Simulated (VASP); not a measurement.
# Si4Cl in VASP: further runs, part 3 of 3

VASP 6.6.1. The steps go on from the part before.

### Step 6. Single point, PBE

This run uses another cell than the first one, of 17.89 Å³/atom.

INCAR

```
PREC = Accurate
ENCUT = 500
EDIFF = 1E-6
ISMEAR = 0
SIGMA = 0.2
LREAL = F
LASPH = T
NELM = 120
ALGO = Normal
ISIF = 2
LWAVE = F
LCHARG = T
GGA = PE
LELF = T
LVHAR = T
NBANDS = 20
GGA_COMPAT = F
```

KPOINTS

```
Automatic mesh
0
Gamma
  6 6 6
```

POSCAR

```
Si4Cl
1.0
   -2.2018702224      2.2018702224      4.6126204717
    2.2018702224     -2.2018702224      4.6126204717
    2.2018702224      2.2018702224     -4.6126204717
Si Cl
4 1
Direct
    0.2500000000      0.7500000000      0.5000000000
    0.6274223529      0.6274223529      0.0000000000
    0.7500000000      0.2500000000      0.5000000000
    0.3725776471      0.3725776471      0.0000000000
    0.0000000000      0.0000000000      0.0000000000
```

Potentials or basis: VASP PAW PBE potentials, release 64 (Si, Cl).

On the command line:

```console
> cat potpaw_PBE.64/Si/POTCAR potpaw_PBE.64/Cl/POTCAR > POTCAR
> mpirun -np 1 vasp_std > vasp.out
```

OUTCAR:

```text
PREC = Accurate
   ENCUT = 500
   EDIFF = 1E-6
   ISMEAR = 0
   LREAL = F
   LASPH = T
   NELM = 120
   ISIF = 2
   GGA = PE

 ion  position               nearest neighbor table
   1  0.250  0.750  0.500-   4 2.48   2 2.48   4 2.48   2 2.48   3 3.11   3 3.11   3 3.11   3 3.11

   2  0.627  0.627  0.000-   4 2.35   3 2.48   1 2.48   1 2.48   3 2.48
   3  0.750  0.250  0.500-   4 2.48   2 2.48   4 2.48   2 2.48   1 3.11   1 3.11   1 3.11   1 3.11

   4  0.373  0.373  0.000-   2 2.35   1 2.48   3 2.48   1 2.48   3 2.48
   5  0.000  0.000  0.000-

  LATTYP: Found a body centered tetragonal cell.
 ALAT       =     4.4037404448
 C/A-ratio  =     2.0948648221

  Lattice vectors:

 A1 = (  -2.2018702224,   2.2018702224,   4.6126204717)
 A2 = (   2.2018702224,  -2.2018702224,   4.6126204717)
 A3 = (   2.2018702224,   2.2018702224,  -4.6126204717)

Analysis of symmetry for initial positions (statically):
=====================================================================
 Subroutine PRICEL returns:
 Original cell was already a primitive cell.

 Routine SETGRP: Setting up the symmetry group for a
 body centered tetragonal supercell.

 Subroutine GETGRP returns: Found 16 space group operations
 (whereof 16 operations were pure point group operations)
 out of a pool of 16 trial point group operations.

The static configuration has the point symmetry D_4h.

Analysis of symmetry for dynamics (positions and initial velocities):
=====================================================================
 Subroutine PRICEL returns:
 Original cell was already a primitive cell.

 Routine SETGRP: Setting up the symmetry group for a
 body centered tetragonal supercell.

 Subroutine GETGRP returns: Found 16 space group operations
[... 126 lines left out ...]
   IALGO  =     38    algorithm
   IMIX   =      4    mixing-type and parameters
     AMIX     =   0.40;   BMIX     =  1.00
     AMIX_MAG =   1.60;   BMIX_MAG =  1.00
  volume/ion in A,a.u.               =      17.89       120.73
  Fermi-wavevector in a.u.,A,eV,Ry     =   1.041007  1.967218 14.744579  1.083696
  Thomas-Fermi vector in A             =   2.175609
   LORBIT       =      0    0 simple, 1 ext, 2 COOP (PROOUT), +10 PAW based schemes
   GGA     = PE    functional components
   LHFCALC =     F    Hartree Fock is set to
   AEXX    =    0.0000 exact exchange contribution
   IVDW    =     0    specifies the selected vdW correction
   LEPSILON=     F    determine dielectric tensor
   LRPA    =     F    only Hartree local field effects (RPA)
 non-spin polarized calculation
 Gauss-broadening in eV      SIGMA  =   0.20
  energy-cutoff  :      500.00
  volume of cell :       89.45
 maximum number of plane-waves:      2296
 NGX is ok and might be reduce to    42
   NGX = 21   NGY = 21   NGZ = 21

 number of electron      23.0000000 magnetization

 Free energy of the ion-electron system (eV)
  ---------------------------------------------------
  ext. energy  EPLUGINS =         0.00000000
  ---------------------------------------------------
  free energy    TOTEN  =       -23.00513283 eV

  energy without entropy =      -22.97908679  energy(sigma->0) =      -22.99210981

 E-fermi :   6.4075     XC(G=0): -10.1320

 val. band max:        6.4019209944   @ k =  -0.1667   0.1667   0.1667
 cond. band min:       6.5116309533   @ k =  -0.3333  -0.3333   0.3333
 fundamental gap:      0.1097099589
 Fermi energy:         6.4074753778

 k-point     1 :       0.0000    0.0000    0.0000
  band No.  band energies     occupation
      1      -8.7077      2.00000
      2      -4.7461      2.00000
      3       0.2280      2.00000
      4       1.3720      2.00000
      5       1.7920      2.00000
      6       2.3430      2.00000
[... 541 lines left out ...]
     19      12.0006      0.00000
     20      13.3438      0.00000

 [... further k-points ...]

------------------------ aborting loop because EDIFF is reached ----------------------------------------

  FORCE on cell =-STRESS in cart. coord.  units (eV):
  Direction    XX          YY          ZZ          XY          YZ          ZX
  --------------------------------------------------------------------------------------
  -------------------------------------------------------------------------------------
  Total        0.0565080      0.0565080     -0.0178635      0.0000000      0.0000000      0.0000000
  in kB        1.0121131      1.0121131     -0.3199533      0.0000000      0.0000000      0.0000000
  external PRESSURE =       0.5680910 kB  Pullay stress =       0.0000000 kB

 VOLUME and BASIS-vectors are now :
 -----------------------------------------------------------------------------
  energy-cutoff  :      500.00
  volume of cell :       89.45
      direct lattice vectors                 reciprocal lattice vectors
    -2.201870222  2.201870222  4.612620472     0.000000000  0.227079687  0.108398253
     2.201870222 -2.201870222  4.612620472     0.227079687  0.000000000  0.108398253
     2.201870222  2.201870222 -4.612620472     0.227079687  0.227079687  0.000000000

 POSITION                                       TOTAL-FORCE (eV/Angst)
 -----------------------------------------------------------------------------------
      2.20187      0.00000      2.30631         0.000000      0.000000      0.000000
      0.00000      0.00000      5.78812         0.000000      0.000000      0.014666
      0.00000      2.20187      2.30631         0.000000      0.000000     -0.000000
      0.00000      0.00000      3.43712        -0.000000     -0.000000     -0.014666
      0.00000      0.00000      0.00000         0.000000      0.000000     -0.000000
 -----------------------------------------------------------------------------------
    total drift:                               -0.000000     -0.000000     -0.000000

  FREE ENERGIE OF THE ION-ELECTRON SYSTEM (eV)
  ---------------------------------------------------
  free  energy   TOTEN  =       -23.0051328253 eV

  energy  without entropy=      -22.9790867886  energy(sigma->0) =      -22.99210981
```

stdout:

```text
POSCAR found type information on POSCAR SiCl
 POSCAR found :  2 types and       5 ions
 scaLAPACK will be used
 LDA part: xc-table for (Slater+PW92), standard interpolation
 POSCAR, INCAR and KPOINTS ok, starting setup
 FFT: planning ... GRIDC
 FFT: planning ... GRID_SOFT
 FFT: planning ... GRID
 WAVECAR not read
 entering main loop
```

Wall time 61 s (1 thread of Intel Xeon 8481C, shared host); peak memory 0.26 GiB.

Results:

```yaml
Free_energy: -23.0051 eV
Pressure: 0.1 GPa
Largest_force: 0.015 eV/Å
Band_gap_on_the_k_mesh: zero (an odd number of electrons rules out a gap without spin polarisation)
```

Forces in eV/Å, atoms in the order of the input:
```
Si   0.000  0.000  0.000
Si   0.000  0.000  0.015
Si   0.000  0.000  0.000
Si   0.000  0.000 -0.015
Cl   0.000  0.000  0.000
```

Stress tensor (GPa, compression positive):
```
 0.10  0.00  0.00
 0.00  0.10  0.00
 0.00  0.00 -0.03
```

Caveat: an odd number of electrons without spin polarisation forces a metal; a magnetic or distorted state may lie lower.

### Step 7. Summary

| task | cell | k mesh | smearing | gap on the mesh (eV) | pressure (GPa) | relaxed volume (Å³/atom) | largest force (eV/Å) |
| --- | --- | --- | --- | --- | --- | --- | --- |
| relaxation of cell and atoms | relaxed from a = 4.910 Å, angles 113.2, 113.2, 102.2°, 5 atoms, atomic positions A | 4 × 4 × 4 | gaussian 0.2 eV | none | 0.0 | 20.11 | 0.01 |
| single point | a = 5.552 Å, angles 133.3, 133.3, 68.3°, 5 atoms, atomic positions B | 6 × 6 × 6 | gaussian 0.1 eV | none | 0.3 | - | 0.05 |
| relaxation of cell and atoms | relaxed from a = 5.339 Å, angles 130.5, 130.5, 72.6°, 5 atoms, atomic positions C | 5 × 5 × 5 | gaussian 0.2 eV | none | 0.1 | 21.94 | 0.05 |
| single point | a = 5.013 Å, angles 98.9, 98.9, 133.8°, 5 atoms, atomic positions D | 5 × 5 × 5 | gaussian 0.2 eV | none | -0.2 | - | 0.04 |
| single point | a = 5.565 Å, angles 133.4, 133.4, 68.0°, 5 atoms, atomic positions E | 6 × 6 × 6 | gaussian 0.2 eV | none | 0.1 | - | 0.01 |

Alike in all rows: level PBE; potentials or basis VASP PAW PBE potentials, release 64 (Si, Cl); no spin polarisation; cutoff (eV) 500.

Caveats: some runs use coarse meshes; an odd number of electrons without spin polarisation forces a metal; a magnetic or distorted state may lie lower; the volume moved by over 15 % at a fixed basis, so the end points are rough (at least some runs); the relaxation stopped at a loose force limit of 0.08 eV/Å, so its end isn't a converged minimum (at least some runs).

Absolute energies hang on the potentials; compare differences alone.

The gap in the log of VASP goes by the Fermi energy; the results here count the filled bands.